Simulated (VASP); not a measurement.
# Sr15SnO16 (a cell with a defect) in VASP: relaxation of the atoms with PBEsol

Aim: the relaxation of the atoms of Sr15SnO16 (a cell with a defect) with PBEsol.

All numbers are computed with VASP 6.6.1; they aren't measurements. Logs are shortened: lines on timing, memory, paths and dates and some standing lists are left out, and cuts for length are marked.

## (1) The cell of the first run

The cell holds a defect, 64 atoms: a = 10.245 Å, b = 10.245 Å, c = 10.245 Å, α = 90.00°, β = 90.00°, γ = 90.00°.

## (2) Relaxation of the atoms, PBEsol

INCAR

```
ALGO = Normal
EDIFF = 1E-7
EDIFFG = -0.03
ENCUT = 520
GGA = PS
GGA_COMPAT = False
IBRION = 2
ISIF = 2
ISMEAR = -1
ISYM = -1
KPAR = 1
LASPH = True
LCHARG = False
LREAL = Auto
LWAVE = False
NELM = 120
NELMIN = 4
NSW = 100
PREC = Accurate
SIGMA = 0.05
```

KPOINTS

```
explicit points
1
Reciprocal
  0.25000000   0.25000000   0.25000000 1
```

POSCAR

```
Sr15SnO16
1.0
   10.2454930000      0.0000000000      0.0000000000
    0.0000000000     10.2454930000      0.0000000000
    0.0000000000      0.0000000000     10.2454930000
O Sr Sn
32 30 2
Direct
    0.2500760000      0.0015600000      0.0005000000
    0.2483110000      0.0009010000      0.4982800000
    0.2502940000      0.5018510000      0.9977740000
    0.2511800000      0.5008390000      0.4977370000
    0.7483800000      0.0009050000      0.9986830000
    0.7545580000      0.9986580000      0.5012230000
    0.7503220000      0.4954320000      0.0012050000
    0.7504230000      0.4995290000      0.4971530000
    0.9981480000      0.2493970000      0.9959050000
    0.0011740000      0.2550940000      0.4982830000
    0.0013470000      0.7513170000      0.9969280000
    0.0021450000      0.7521920000      0.5003800000
    0.5016970000      0.2516700000      0.9989570000
    0.5019910000      0.2522310000      0.4957010000
    0.4981570000      0.7472270000      0.9991350000
    0.5013060000      0.7500180000      0.5022340000
    0.9970720000      0.9997480000      0.2505240000
    0.9979870000      0.0017980000      0.7485760000
    0.0008330000      0.4999480000      0.2524040000
    0.0040220000      0.4987340000      0.7505260000
    0.4991030000      0.9968570000      0.2486720000
    0.5024650000      0.0007840000      0.7495720000
    0.5006840000      0.5034400000      0.2492320000
    0.5018470000      0.5010610000      0.7494040000
    0.2498100000      0.2526870000      0.2482370000
    0.2543100000      0.2531030000      0.7493340000
    0.2498590000      0.7494290000      0.2511860000
    0.2516090000      0.7494500000      0.7508030000
    0.7498770000      0.2482240000      0.2478650000
    0.7482690000      0.2498960000      0.7545000000
    0.7543930000      0.7518250000      0.2482130000
    0.7512210000      0.7498760000      0.7497700000
    0.0019880000      0.9978590000      0.9973250000
    0.9984500000      0.0025480000      0.4966110000
    0.9984910000      0.5050390000      0.0007660000
    0.9987560000      0.5011390000      0.4993770000
    0.5005930000      0.9977480000      0.9992940000
    0.4996870000      0.0012460000      0.5008050000
    0.5004380000      0.5018670000      0.9971450000
    0.2492440000      0.2473410000      0.5014590000
    0.2545260000      0.7516290000      0.0013010000
    0.2478550000      0.7497480000      0.4991560000
    0.7499140000      0.2498500000      0.9969950000
    0.7493970000      0.2496500000      0.5000970000
    0.7511760000      0.7529380000      0.9979160000
    0.7504790000      0.7481730000      0.5025490000
    0.2505340000      0.9982810000      0.2482920000
    0.2520990000      0.0027260000      0.7469140000
    0.2525080000      0.5002360000      0.2478490000
    0.2489320000      0.4968200000      0.7487870000
    0.7487800000      0.0013240000      0.2495760000
    0.7487700000      0.0018400000      0.7510610000
    0.7517200000      0.5009780000      0.2505690000
    0.7499810000      0.5001160000      0.7504530000
    0.0004800000      0.2495560000      0.2472800000
    0.9988240000      0.2518510000      0.7496290000
    0.0003810000      0.7465890000      0.2502910000
    0.9994870000      0.7516070000      0.7497740000
    0.4958180000      0.2485800000      0.2504880000
    0.5009630000      0.2495790000      0.7516080000
    0.4976380000      0.7529540000      0.2515000000
    0.5020610000      0.7529720000      0.7496600000
    0.5005710000      0.5031510000      0.5003250000
    0.2515000000      0.2474130000      0.0008790000
```

Potentials or basis: VASP PAW PBE potentials, release 64 (O, Sr_sv, Sn_d).

Launch:

```console
> cat potpaw_PBE.64/O/POTCAR potpaw_PBE.64/Sr_sv/POTCAR potpaw_PBE.64/Sn_d/POTCAR > POTCAR
> mpirun -np 8 vasp_std > vasp.out
```

OUTCAR:

```text
EDIFF = 1E-7
   EDIFFG = -0.03
   ENCUT = 520
   GGA = PS
   IBRION = 2
   ISIF = 2
   ISMEAR = -1
   ISYM = -1
   LASPH = True
   LREAL = Auto
   NELM = 120
   NELMIN = 4
   NSW = 100
   PREC = Accurate

 ion  position               nearest neighbor table
   1  0.250  0.002  0.001-  64 2.52  47 2.54  33 2.54  41 2.56  37 2.57  48 2.60
   2  0.248  0.001  0.498-  40 2.53  48 2.55  34 2.56  47 2.56  42 2.57  38 2.58
   3  0.250  0.502  0.998-  50 2.55  41 2.56  49 2.56  39 2.56  35 2.58  64 2.61
   4  0.251  0.501  0.498-  42 2.55  63 2.56  49 2.56  50 2.57  36 2.59  40 2.60
   5  0.748  0.001  0.999-  52 2.54  37 2.54  45 2.54  43 2.55  51 2.57  33 2.60
   6  0.755  0.999  0.501-  34 2.50  52 2.56  46 2.57  44 2.57  51 2.58  38 2.61
[... 76 lines left out ...]
  58  0.999  0.752  0.750-  11 2.53  32 2.54  12 2.56  18 2.56  28 2.58  20 2.59  33 3.58  46 3.60
                            45 3.60  35 3.60  42 3.62  36 3.63  52 3.63  54 3.63  48 3.65  34 3.65
  59  0.496  0.249  0.250-  14 2.51  25 2.52  13 2.58  21 2.58  29 2.60  23 2.61  64 3.58  49 3.59
                            47 3.59  40 3.60  38 3.61  51 3.62  37 3.64  44 3.65  63 3.65  39 3.67
  60  0.501  0.250  0.752-  26 2.53  30 2.53  13 2.53  22 2.55  24 2.58  14 2.62  43 3.58  52 3.59
                            48 3.59  39 3.61  64 3.61  38 3.62  50 3.62  37 3.62  54 3.62  44 3.62
  61  0.498  0.753  0.252-  21 2.50  27 2.54  23 2.56  16 2.57  15 2.59  31 2.63  47 3.57  41 3.57
                            37 3.60  42 3.60  38 3.60  49 3.61  63 3.61  51 3.62  46 3.65  39 3.66
  62  0.502  0.753  0.750-  16 2.54  22 2.54  32 2.55  15 2.56  28 2.57  24 2.58  37 3.58  46 3.59
                            52 3.59  38 3.60  45 3.60  39 3.61  63 3.62  41 3.62  48 3.62  54 3.63
  63  0.501  0.503  0.500-  16 2.53  24 2.55   4 2.56   8 2.56  14 2.57  23 2.57  46 3.59  61 3.61
                            62 3.62  42 3.62  54 3.62  50 3.62  49 3.63  53 3.63  44 3.64  59 3.65
  64  0.252  0.247  0.001-   1 2.52  25 2.53  13 2.56  26 2.58   9 2.60   3 2.61  59 3.58  47 3.60
                            55 3.60  48 3.61  60 3.61  37 3.61  33 3.62  49 3.62  50 3.63  39 3.65

IMPORTANT INFORMATION: All symmetrisations will be switched off!
NOSYMM: (Re-)initialisation of all symmetry stuff for point group C_1.

----------------------------------------------------------------------------------------

                                     Primitive cell

  volume of cell :    1075.4707

  direct lattice vectors                    reciprocal lattice vectors
    10.245493000  0.000000000  0.000000000     0.097603893  0.000000000  0.000000000
     0.000000000 10.245493000  0.000000000     0.000000000  0.097603893  0.000000000
     0.000000000  0.000000000 10.245493000     0.000000000  0.000000000  0.097603893

  length of vectors
    10.245493000 10.245493000 10.245493000     0.097603893  0.097603893  0.097603893

  position of ions in fractional coordinates (direct lattice)
     0.250076000  0.001560000  0.000500000
     0.248311000  0.000901000  0.498280000
     0.250294000  0.501851000  0.997774000
     0.251180000  0.500839000  0.497737000
     0.748380000  0.000905000  0.998683000
[... 175 lines left out ...]
     AMIX     =   0.40;   BMIX     =  1.00
     AMIX_MAG =   1.60;   BMIX_MAG =  1.00
  volume/ion in A,a.u.               =      16.80       113.40
  Fermi-wavevector in a.u.,A,eV,Ry     =   1.284921  2.428149 22.463517  1.651022
  Thomas-Fermi vector in A             =   2.417086
   LORBIT       =      0    0 simple, 1 ext, 2 COOP (PROOUT), +10 PAW based schemes
   GGA     = PS    functional components
   LHFCALC =     F    Hartree Fock is set to
   AEXX    =    0.0000 exact exchange contribution
   IVDW    =     0    specifies the selected vdW correction
   LEPSILON=     F    determine dielectric tensor
   LRPA    =     F    only Hartree local field effects (RPA)
 conjugate gradient relaxation of ions
 non-spin polarized calculation
  energy-cutoff  :      520.00
  volume of cell :     1075.47
 maximum number of plane-waves:     28978
 NGX is ok and might be reduce to    80

--------------------------------------- Ionic step        1  -------------------------------------------

 number of electron     520.0000040 magnetization

 Free energy of the ion-electron system (eV)
  ---------------------------------------------------
  ext. energy  EPLUGINS =         0.00000000
  ---------------------------------------------------
  free energy    TOTEN  =      -401.82583314 eV

  energy without entropy =     -401.82583314  energy(sigma->0) =     -401.82583314

------------------------ aborting loop because EDIFF is reached ----------------------------------------

  FORCE on cell =-STRESS in cart. coord.  units (eV):
  Direction    XX          YY          ZZ          XY          YZ          ZX
  --------------------------------------------------------------------------------------
  -------------------------------------------------------------------------------------
  Total        3.2193013      3.1561556      2.9043274     -0.2549973     -0.2080621     -0.2398250
  in kB        4.7959387      4.7018677      4.3267078     -0.3798810     -0.3099596     -0.3572781
  external PRESSURE =       4.6081714 kB  Pullay stress =       0.0000000 kB
[... 673 lines left out ...]
--------------------------------------- Ionic step        8  -------------------------------------------

 number of electron     520.0000176 magnetization

 Free energy of the ion-electron system (eV)
  ---------------------------------------------------
  ext. energy  EPLUGINS =         0.00000000
  ---------------------------------------------------
  free energy    TOTEN  =      -402.15171898 eV

  energy without entropy =     -402.15171898  energy(sigma->0) =     -402.15171898

 E-fermi :   4.1499     XC(G=0): -10.3687

 val. band max:        2.8670034168   @ k =   0.2500   0.2500   0.2500
 cond. band min:       5.5248572126   @ k =   0.2500   0.2500   0.2500
 fundamental gap:      2.6578537958
 Fermi energy:         4.1498736195

 k-point     1 :       0.2500    0.2500    0.2500
  band No.  band energies     occupation
      1     -30.3902      2.00000
      2     -30.3502      2.00000
      3     -30.3479      2.00000
      4     -30.3385      2.00000
      5     -30.3155      2.00000
      6     -30.3125      2.00000
[... 264 lines left out ...]
    271       6.3256      0.00000
    272       6.4934      0.00000
 [bands above 272 left out]

------------------------ aborting loop because EDIFF is reached ----------------------------------------

  FORCE on cell =-STRESS in cart. coord.  units (eV):
  Direction    XX          YY          ZZ          XY          YZ          ZX
  --------------------------------------------------------------------------------------
  -------------------------------------------------------------------------------------
  Total        2.3573128      2.3629640      2.4225581     -0.2181786     -0.2243204     -0.2195851
  in kB        3.5117955      3.5202143      3.6089944     -0.3250305     -0.3341803     -0.3271258
  external PRESSURE =       3.5470014 kB  Pullay stress =       0.0000000 kB
[... 79 lines left out ...]
  FREE ENERGIE OF THE ION-ELECTRON SYSTEM (eV)
  ---------------------------------------------------
  free  energy   TOTEN  =      -402.1517189838 eV

  energy  without entropy=     -402.1517189837  energy(sigma->0) =     -402.15171898

 reached required accuracy - stopping structural energy minimisation
```

Run time: 21 min. Hardware: 8 MPI ranks of Intel Xeon Platinum 8375C at 2.90GHz (Ice Lake), shared host; peak memory 0.37 GiB.

Results:

| Item | Value |
| --- | --- |
| Free energy | -402.1517 eV |
| Energy gained by relaxing | 5.1 meV/atom |
| Ionic steps | 8 |
| Pressure after relaxing | 0.4 GPa |
| Largest force after relaxing | 0.025 eV/Å |
| Band gap on the k mesh | 2.66 eV |

Forces on the atoms (eV/Å):
```
O    0.003  0.015  0.004
O    0.012 -0.001  0.002
O    0.002  0.005  0.004
O    0.011 -0.001 -0.004
O    0.005  0.010  0.003
O    0.001  0.000 -0.003
O   -0.008  0.000 -0.008
O    0.024 -0.006 -0.003
O   -0.017 -0.005  0.004
O    0.004  0.006  0.002
O   -0.004  0.006 -0.002
O    0.000 -0.014  0.000
O   -0.018  0.006  0.001
O    0.002  0.009  0.001
O   -0.007 -0.006 -0.007
O   -0.008  0.005 -0.003
O    0.001  0.001  0.006
O    0.003 -0.008  0.011
O    0.001 -0.001  0.015
O   -0.006 -0.003 -0.007
O    0.012  0.001  0.004
O   -0.003 -0.004 -0.006
O    0.001  0.002 -0.012
O    0.000 -0.005 -0.004
O    0.007  0.008 -0.011
O    0.002 -0.007 -0.008
O   -0.002  0.004 -0.006
O   -0.006  0.004  0.002
O    0.005  0.001 -0.005
O   -0.005  0.003  0.006
O    0.001  0.009 -0.010
O   -0.005 -0.002 -0.001
Sr   0.003  0.004  0.001
Sr   0.000 -0.022  0.000
Sr   0.004 -0.004  0.003
Sr   0.001 -0.005  0.001
Sr   0.016 -0.004 -0.001
Sr   0.005 -0.006  0.001
Sr  -0.001  0.004 -0.007
Sr  -0.007 -0.002  0.004
Sr  -0.006  0.005 -0.004
Sr   0.001  0.001 -0.008
Sr   0.001  0.010 -0.004
Sr   0.003  0.003  0.010
Sr  -0.003  0.010 -0.001
Sr  -0.015  0.001 -0.001
Sr   0.003 -0.005  0.002
Sr  -0.001 -0.003  0.007
Sr  -0.002 -0.008  0.003
Sr  -0.008 -0.006  0.007
Sr  -0.001  0.000 -0.003
Sr   0.003 -0.004 -0.003
Sr  -0.007 -0.005  0.001
Sr  -0.007  0.000 -0.012
Sr   0.004  0.005  0.003
Sr   0.000  0.000  0.008
Sr   0.003  0.008  0.002
Sr  -0.007  0.005  0.004
Sr   0.011  0.008  0.008
Sr  -0.010 -0.005  0.001
Sr   0.004 -0.001  0.000
Sr  -0.002 -0.002 -0.005
Sn  -0.006 -0.009  0.004
Sn   0.011 -0.006  0.014
```

Step by step:
| step | energy change (eV) | largest force (eV/Å) | pressure (GPa) |
| --- | --- | --- | --- |
| 1 | 0.0000 | 0.5884 | 0.46 |
| 2 | -0.2231 | 0.2728 | 0.40 |
| 3 | -0.2684 | 0.2080 | 0.39 |
| 4 | -0.3017 | 0.1354 | 0.37 |
| 5 | -0.3195 | 0.0672 | 0.36 |
| 6 | -0.3236 | 0.0356 | 0.35 |
| 7 | -0.3246 | 0.0394 | 0.35 |
| 8 | -0.3259 | 0.0247 | 0.35 |

Caveat: the PAW data sets were made with another functional, which shifts forces and pressure a little; spin-orbit coupling is left out, which moves the levels of the heavy elements.
